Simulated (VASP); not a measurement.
# BiS (C2/m) in VASP: notebook, part 2 of 2

VASP 6.6.1.

## Step 4: Single point, r2SCAN (42.75 Å³/atom)

This run uses another cell than the first one.

Contents of POSCAR:

```
BiS
1.0
    2.8279993169     -2.7856931778      0.0000000000
    2.8279993169      2.7856931778      0.0000000000
   -1.6471572217      0.0000000000     10.8519040994
Bi S
2 2
Direct
    0.8108250000      0.8108250000      0.6572910000
    0.1891750000      0.1891750000      0.3427090000
    0.2663910000      0.2663910000      0.6144050000
    0.7336090000      0.7336090000      0.3855950000
```

Contents of INCAR.step1:

```
ALGO = Normal
EDIFF = 1E-5
ENCUT = 550
GGA = PE
GGA_COMPAT = F
ISMEAR = -1
LASPH = T
LCHARG = F
LREAL = F
LWAVE = T
NBANDS = 29
NELM = 120
PREC = Accurate
SIGMA = 0.05
```

Contents of INCAR.step2:

```
ALGO = Normal
EDIFF = 1E-6
ENCUT = 550
GGA_COMPAT = F
ISIF = 2
ISMEAR = -1
ISTART = 1
LASPH = T
LCHARG = T
LELF = T
LMIXTAU = T
LREAL = F
LVHAR = T
LWAVE = F
METAGGA = R2SCAN
NBANDS = 29
NELM = 120
PREC = Accurate
SIGMA = 0.05
```

Contents of KPOINTS:

```
k-points
0
Gamma
  7 7 3
```

Potentials or basis: VASP PAW PBE potentials, release 64 (Bi_d, S).

Launch:

```
> cat potpaw_PBE.64/Bi_d/POTCAR potpaw_PBE.64/S/POTCAR > POTCAR
> cp INCAR.step1 INCAR
> mpirun -np 1 vasp_std > vasp.out
> cp INCAR.step2 INCAR
> mpirun -np 1 vasp_std > vasp.out
```

OUTCAR:

```text
EDIFF = 1E-6
   ENCUT = 550
   ISIF = 2
   ISMEAR = -1
   ISTART = 1
   LASPH = T
   LREAL = F
   METAGGA = R2SCAN
   NELM = 120
   PREC = Accurate

 ion  position               nearest neighbor table
   1  0.811  0.811  0.657-   3 2.69   3 2.83   3 2.83   4 2.95   3 3.04
   2  0.189  0.189  0.343-   4 2.69   4 2.83   4 2.83   3 2.95   4 3.04
   3  0.266  0.266  0.614-   1 2.69   1 2.83   1 2.83   2 2.95   1 3.04
   4  0.734  0.734  0.386-   2 2.69   2 2.83   2 2.83   1 2.95   2 3.04

  LATTYP: Found a base centered monoclinic cell.
 ALAT       =     5.6559986338
 B/A-ratio  =     0.9850402584
 C/A-ratio  =     1.9406297524
 COS(beta)  =    -0.1500662650

  Lattice vectors:

 A1 = (   2.8279993169,  -2.7856931778,   0.0000000000)
 A2 = (   2.8279993169,   2.7856931778,   0.0000000000)
 A3 = (  -1.6471572217,   0.0000000000,  10.8519040994)

Analysis of symmetry for initial positions (statically):
=====================================================================
 Subroutine PRICEL returns:
 Original cell was already a primitive cell.

 Routine SETGRP: Setting up the symmetry group for a
 base centered monoclinic supercell.

 Subroutine GETGRP returns: Found  4 space group operations
 (whereof  4 operations were pure point group operations)
 out of a pool of  4 trial point group operations.

The static configuration has the point symmetry C_2h.

Analysis of symmetry for dynamics (positions and initial velocities):
=====================================================================
 Subroutine PRICEL returns:
 Original cell was already a primitive cell.

 Routine SETGRP: Setting up the symmetry group for a
 base centered monoclinic supercell.

 Subroutine GETGRP returns: Found  4 space group operations
 (whereof  4 operations were pure point group operations)
[... 120 lines left out ...]
   EFERMI =   0.00;   METHOD = LEGACY
   ISMEAR =    -1;   SIGMA  =   0.05  broadening in eV -4-tet -1-fermi 0-gaus
   EFERMI_NEDOS =   21; number of points for ismear=-14 and -15
   IALGO  =     38    algorithm
   IMIX   =      4    mixing-type and parameters
     AMIX     =   0.40;   BMIX     =  1.00
     AMIX_MAG =   1.60;   BMIX_MAG =  1.00
  volume/ion in A,a.u.               =      42.75       288.46
  Fermi-wavevector in a.u.,A,eV,Ry     =   1.025278  1.937495 14.302384  1.051196
  Thomas-Fermi vector in A             =   2.159110
   LORBIT       =      0    0 simple, 1 ext, 2 COOP (PROOUT), +10 PAW based schemes
   METAGGA = R2SCAN    functional components
   LHFCALC =     F    Hartree Fock is set to
   AEXX    =    0.0000 exact exchange contribution
   IVDW    =     0    specifies the selected vdW correction
   LEPSILON=     F    determine dielectric tensor
   LRPA    =     F    only Hartree local field effects (RPA)
 non-spin polarized calculation
  energy-cutoff  :      550.00
  volume of cell :      170.98
 maximum number of plane-waves:      5035
   NGX = 15   NGY = 15   NGZ = 41

 number of electron      42.0000010 magnetization

 Free energy of the ion-electron system (eV)
  ---------------------------------------------------
  ext. energy  EPLUGINS =         0.00000000
  ---------------------------------------------------
  free energy    TOTEN  =      -132.96713655 eV

  energy without entropy =     -132.95341346  energy(sigma->0) =     -132.96027500

 E-fermi :   2.9416     XC(G=0):  -7.2676

 val. band max:        2.9108104983   @ k =   0.4286   0.0000   0.0000
 cond. band min:       3.0282997744   @ k =   0.2857   0.0000   0.0000
 fundamental gap:      0.1174892761
 Fermi energy:         2.9415991640

 k-point     1 :       0.0000    0.0000    0.0000
  band No.  band energies     occupation
      1     -21.7577      2.00000
      2     -21.7553      2.00000
      3     -21.7301      2.00000
      4     -21.7269      2.00000
      5     -21.6104      2.00000
      6     -21.6037      2.00000
[... 757 lines left out ...]
     28       7.8231      0.00000
     29       8.2754      0.00000

 [... further k-points ...]

------------------------ aborting loop because EDIFF is reached ----------------------------------------

  FORCE on cell =-STRESS in cart. coord.  units (eV):
  Direction    XX          YY          ZZ          XY          YZ          ZX
  --------------------------------------------------------------------------------------
  -------------------------------------------------------------------------------------
  Total       -0.4534704      0.4001153      0.7718037      0.0000000      0.0000000      0.1039058
  in kB       -4.2492379      3.7492744      7.2321744      0.0000000      0.0000000      0.9736473
  external PRESSURE =       2.2440703 kB  Pullay stress =       0.0000000 kB

 VOLUME and BASIS-vectors are now :
 -----------------------------------------------------------------------------
  energy-cutoff  :      550.00
  volume of cell :      170.98
      direct lattice vectors                 reciprocal lattice vectors
     2.827999317 -2.785693178  0.000000000     0.176803437 -0.179488540  0.026836125
     2.827999317  2.785693178  0.000000000     0.176803437  0.179488540  0.026836125
    -1.647157222  0.000000000 10.851904099     0.000000000  0.000000000  0.092149727

 POSITION                                       TOTAL-FORCE (eV/Angst)
 -----------------------------------------------------------------------------------
      3.50336      0.00000      7.13286         0.105209      0.000000      0.160127
      0.50548      0.00000      3.71905        -0.105209      0.000000     -0.160127
      0.49469      0.00000      6.66746        -0.103104      0.000000      0.128861
      3.51416      0.00000      4.18444         0.103104      0.000000     -0.128861
 -----------------------------------------------------------------------------------
    total drift:                                0.000000     -0.000000     -0.000000

  FREE ENERGIE OF THE ION-ELECTRON SYSTEM (eV)
  ---------------------------------------------------
  free  energy   TOTEN  =      -132.9671365472 eV

  energy  without entropy=     -132.9534134603  energy(sigma->0) =     -132.96027500
```

OUTCAR.step1:

```text
EDIFF = 1E-5
   ENCUT = 550
   GGA = PE
   ISMEAR = -1
   LASPH = T
[... 997 lines left out ...]
      3.50336      0.00000      7.13286        -0.030990      0.000000      0.212225
      0.50548      0.00000      3.71905         0.030990      0.000000     -0.212225
      0.49469      0.00000      6.66746         0.040528      0.000000      0.027270
      3.51416      0.00000      4.18444        -0.040528      0.000000     -0.027270
 -----------------------------------------------------------------------------------
    total drift:                                0.000000     -0.000000     -0.000000

  FREE ENERGIE OF THE ION-ELECTRON SYSTEM (eV)
  ---------------------------------------------------
  free  energy   TOTEN  =       -16.0123390006 eV

  energy  without entropy=      -15.9932178234  energy(sigma->0) =      -16.00277841
```

Wall time 14 min (1 thread of Oxide Virtual Turin-like, shared host); peak memory 0.38 GiB.

What came out:

```
Free energy            : -132.9671 eV
Pressure               : 0.2 GPa
Largest force          : 0.192 eV/Å
Band gap on the k mesh : zero (bands 21 and 22 overlap by 0.40 eV)
```

Forces in eV/Å, atoms in the order of the input:
```
Bi   0.105  0.000  0.160
Bi  -0.105  0.000 -0.160
S   -0.103  0.000  0.129
S    0.103  0.000 -0.129
```

Stress tensor (GPa, compression positive):
```
-0.42  0.00  0.10
 0.00  0.37  0.00
 0.10  0.00  0.72
```

Caveat: the PAW data sets were made with another functional, which shifts forces and pressure a little; spin-orbit coupling is left out, which moves the levels of the heavy elements.

## Step 5: Single point, r2SCAN (43.62 Å³/atom)

This run uses another cell than the first one.

Contents of POSCAR:

```
BiS
1.0
    2.8471080000     -2.8045160000      0.0000000000
    2.8471080000      2.8045160000      0.0000000000
   -1.6582870000      0.0000000000     10.9252300000
Bi S
2 2
Direct
    0.8108250000      0.8108250000      0.6572910000
    0.1891750000      0.1891750000      0.3427090000
    0.2663910000      0.2663910000      0.6144050000
    0.7336090000      0.7336090000      0.3855950000
```

Contents of INCAR.step1:

```
ALGO     = Normal         # electronic algorithm
EDIFF    = 1E-5           # SCF threshold, eV
ENCUT    = 550            # plane-wave cutoff, eV
GGA      = PE             # functional
GGA_COMPAT= False        
ISMEAR   = -1             # smearing method
LASPH    = True           # aspherical terms in the spheres
LCHARG   = False          # write CHGCAR
LREAL    = False          # projectors in reciprocal space
LWAVE    = True           # write WAVECAR
NBANDS   = 29             # bands
NELM     = 120            # most SCF steps
PREC     = Accurate       # precision mode
SIGMA    = 0.05           # smearing width, eV
```

Contents of INCAR.step2:

```
ALGO     = Normal         # electronic algorithm
EDIFF    = 1E-6           # SCF threshold, eV
ENCUT    = 550            # plane-wave cutoff, eV
GGA_COMPAT= False        
ISIF     = 2              # what is computed and relaxed
ISMEAR   = -1             # smearing method
ISTART   = 1            
LASPH    = True           # aspherical terms in the spheres
LCHARG   = False          # write CHGCAR
LMIXTAU  = True         
LREAL    = False          # projectors in reciprocal space
LWAVE    = False          # write WAVECAR
METAGGA  = R2SCAN         # meta-GGA
NBANDS   = 29             # bands
NELM     = 120            # most SCF steps
PREC     = Accurate       # precision mode
SIGMA    = 0.05           # smearing width, eV
```

KPOINTS is that of step 4.

Potentials or basis: VASP PAW PBE potentials, release 64 (Bi_d, S).

Launch:

```
> cat potpaw_PBE.64/Bi_d/POTCAR potpaw_PBE.64/S/POTCAR > POTCAR
> cp INCAR.step1 INCAR
> mpirun -np 1 vasp_std > vasp.out
> cp INCAR.step2 INCAR
> mpirun -np 1 vasp_std > vasp.out
```

OUTCAR:

```text
EDIFF = 1E-6
   ENCUT = 550
   ISIF = 2
   ISMEAR = -1
   ISTART = 1
   LASPH = True
   LREAL = False
   METAGGA = R2SCAN
   NELM = 120
   PREC = Accurate

 ion  position               nearest neighbor table
   1  0.811  0.811  0.657-   3 2.71   3 2.85   3 2.85   4 2.97   3 3.07
   2  0.189  0.189  0.343-   4 2.71   4 2.85   4 2.85   3 2.97   4 3.07
   3  0.266  0.266  0.614-   1 2.71   1 2.85   1 2.85   2 2.97   1 3.07
   4  0.734  0.734  0.386-   2 2.71   2 2.85   2 2.85   1 2.97   2 3.07

  LATTYP: Found a base centered monoclinic cell.
 ALAT       =     5.6942160000
 B/A-ratio  =     0.9850402584
 C/A-ratio  =     1.9406297524
 COS(beta)  =    -0.1500662650

  Lattice vectors:

 A1 = (   2.8471080000,  -2.8045160000,   0.0000000000)
 A2 = (   2.8471080000,   2.8045160000,   0.0000000000)
 A3 = (  -1.6582870000,   0.0000000000,  10.9252300000)

Analysis of symmetry for initial positions (statically):
=====================================================================
 Subroutine PRICEL returns:
 Original cell was already a primitive cell.

 Routine SETGRP: Setting up the symmetry group for a
 base centered monoclinic supercell.

 Subroutine GETGRP returns: Found  4 space group operations
 (whereof  4 operations were pure point group operations)
 out of a pool of  4 trial point group operations.

The static configuration has the point symmetry C_2h.

Analysis of symmetry for dynamics (positions and initial velocities):
=====================================================================
 Subroutine PRICEL returns:
 Original cell was already a primitive cell.

 Routine SETGRP: Setting up the symmetry group for a
 base centered monoclinic supercell.

 Subroutine GETGRP returns: Found  4 space group operations
 (whereof  4 operations were pure point group operations)
 out of a pool of  4 trial point group operations.

[... 120 lines left out ...]
   EFERMI_NEDOS =   21; number of points for ismear=-14 and -15
   IALGO  =     38    algorithm
   IMIX   =      4    mixing-type and parameters
     AMIX     =   0.40;   BMIX     =  1.00
     AMIX_MAG =   1.60;   BMIX_MAG =  1.00
  volume/ion in A,a.u.               =      43.62       294.35
  Fermi-wavevector in a.u.,A,eV,Ry     =   1.018397  1.924491 14.111044  1.037132
  Thomas-Fermi vector in A             =   2.151852
   LORBIT       =      0    0 simple, 1 ext, 2 COOP (PROOUT), +10 PAW based schemes
   METAGGA = R2SCAN    functional components
   LHFCALC =     F    Hartree Fock is set to
   AEXX    =    0.0000 exact exchange contribution
   IVDW    =     0    specifies the selected vdW correction
   LEPSILON=     F    determine dielectric tensor
   LRPA    =     F    only Hartree local field effects (RPA)
 non-spin polarized calculation
  energy-cutoff  :      550.00
  volume of cell :      174.47
 maximum number of plane-waves:      5127
   NGX = 15   NGY = 15   NGZ = 43

 number of electron      42.0000005 magnetization

 Free energy of the ion-electron system (eV)
  ---------------------------------------------------
  ext. energy  EPLUGINS =         0.00000000
  ---------------------------------------------------
  free energy    TOTEN  =      -132.96442309 eV

  energy without entropy =     -132.95002183  energy(sigma->0) =     -132.95722246

 E-fermi :   2.7726     XC(G=0):  -7.1897

 val. band max:        2.7468583154   @ k =   0.4286  -0.0000   0.0000
 cond. band min:       2.8523791064   @ k =   0.2857  -0.0000   0.0000
 fundamental gap:      0.1055207910
 Fermi energy:         2.7726422830

 k-point     1 :       0.0000    0.0000    0.0000
  band No.  band energies     occupation
      1     -21.9059      2.00000
      2     -21.9037      2.00000
      3     -21.8792      2.00000
      4     -21.8762      2.00000
      5     -21.7580      2.00000
      6     -21.7551      2.00000
[... 757 lines left out ...]
     28       7.6842      0.00000
     29       8.0959      0.00000

 [... further k-points ...]

------------------------ aborting loop because EDIFF is reached ----------------------------------------

  FORCE on cell =-STRESS in cart. coord.  units (eV):
  Direction    XX          YY          ZZ          XY          YZ          ZX
  --------------------------------------------------------------------------------------
  -------------------------------------------------------------------------------------
  Total       -1.3990548     -0.5917433      0.2614694      0.0000000      0.0000000      0.1485366
  in kB      -12.8476254     -5.4340230      2.4010936      0.0000000      0.0000000      1.3640227
  external PRESSURE =      -5.2935183 kB  Pullay stress =       0.0000000 kB

 VOLUME and BASIS-vectors are now :
 -----------------------------------------------------------------------------
  energy-cutoff  :      550.00
  volume of cell :      174.47
      direct lattice vectors                 reciprocal lattice vectors
     2.847108000 -2.804516000  0.000000000     0.175616801 -0.178283882  0.026656012
     2.847108000  2.804516000  0.000000000     0.175616801  0.178283882  0.026656012
    -1.658287000  0.000000000 10.925230000     0.000000000  0.000000000  0.091531254

 POSITION                                       TOTAL-FORCE (eV/Angst)
 -----------------------------------------------------------------------------------
      3.52704      0.00000      7.18106         0.160887      0.000000      0.027417
      0.50889      0.00000      3.74417        -0.160887      0.000000     -0.027417
      0.49803      0.00000      6.71252        -0.162118      0.000000      0.103310
      3.53790      0.00000      4.21271         0.162118      0.000000     -0.103310
 -----------------------------------------------------------------------------------
    total drift:                                0.000000      0.000000     -0.000000

  FREE ENERGIE OF THE ION-ELECTRON SYSTEM (eV)
  ---------------------------------------------------
  free  energy   TOTEN  =      -132.9644230880 eV

  energy  without entropy=     -132.9500218303  energy(sigma->0) =     -132.95722246
```

OUTCAR.step1:

```text
EDIFF = 1E-5
   ENCUT = 550
   GGA = PE
   ISMEAR = -1
   LASPH = True
   LREAL = False
[... 997 lines left out ...]
      0.50889      0.00000      3.74417        -0.023271      0.000000     -0.081172
      0.49803      0.00000      6.71252        -0.017018      0.000000      0.002242
      3.53790      0.00000      4.21271         0.017018      0.000000     -0.002242
 -----------------------------------------------------------------------------------
    total drift:                                0.000000      0.000000     -0.000000

  FREE ENERGIE OF THE ION-ELECTRON SYSTEM (eV)
  ---------------------------------------------------
  free  energy   TOTEN  =       -16.0238625549 eV

  energy  without entropy=      -16.0043534480  energy(sigma->0) =      -16.01410800
```

Run time: 21 min. Hardware: 1 thread of Oxide Virtual Turin-like, shared host; peak memory 0.41 GiB.

What came out:

* Free energy: -132.9644 eV
* Pressure: -0.5 GPa
* Largest force: 0.192 eV/Å
* Band gap on the k mesh: zero (bands 21 and 22 overlap by 0.39 eV)

Forces on the atoms (eV/Å):
```
Bi   0.161  0.000  0.027
Bi  -0.161  0.000 -0.027
S   -0.162  0.000  0.103
S    0.162  0.000 -0.103
```

Levels at points of the mesh, in eV from the Fermi level:
```csv
k point,band 18,band 19,band 20,band 21,band 22,band 23,band 24,band 25
"(0.00, 0.00, 0.00)",-4.24,-4.15,-2.31,-1.33,1.21,2.40,3.15,3.43
```

Caveat: the PAW data sets were made with another functional, which shifts forces and pressure a little; spin-orbit coupling is left out, which moves the levels of the heavy elements.

## Step 6: The runs side by side

```csv
cell,gap on the mesh (eV),pressure (GPa),largest force (eV/Å)
"a = 4.075, b = 4.075, c = 11.267 Å, angles 96.1, 96.1, 89.1°, 4 atoms",none,-2.4,0.44
"a = 3.942, b = 3.942, c = 10.901 Å, angles 96.1, 96.1, 89.1°, 4 atoms",none,1.1,0.31
"a = 3.970, b = 3.970, c = 10.976 Å, angles 96.1, 96.1, 89.1°, 4 atoms",none,0.2,0.19
"a = 3.996, b = 3.996, c = 11.050 Å, angles 96.1, 96.1, 89.1°, 4 atoms",none,-0.5,0.19
```

Alike in all rows: task single point; level r2SCAN; potentials or basis VASP PAW PBE potentials, release 64 (Bi_d, S); no spin polarisation; k mesh 7 × 7 × 3; cutoff (eV) 550; smearing fermi-dirac 0.05 eV.

Caveats: the PAW data sets were made with another functional, which shifts forces and pressure a little; spin-orbit coupling is left out, which moves the levels of the heavy elements.

Total energies depend on the potentials used, so only differences within one code and one set of settings carry meaning.

The gap in the log of VASP goes by the Fermi energy; the results here count the filled bands.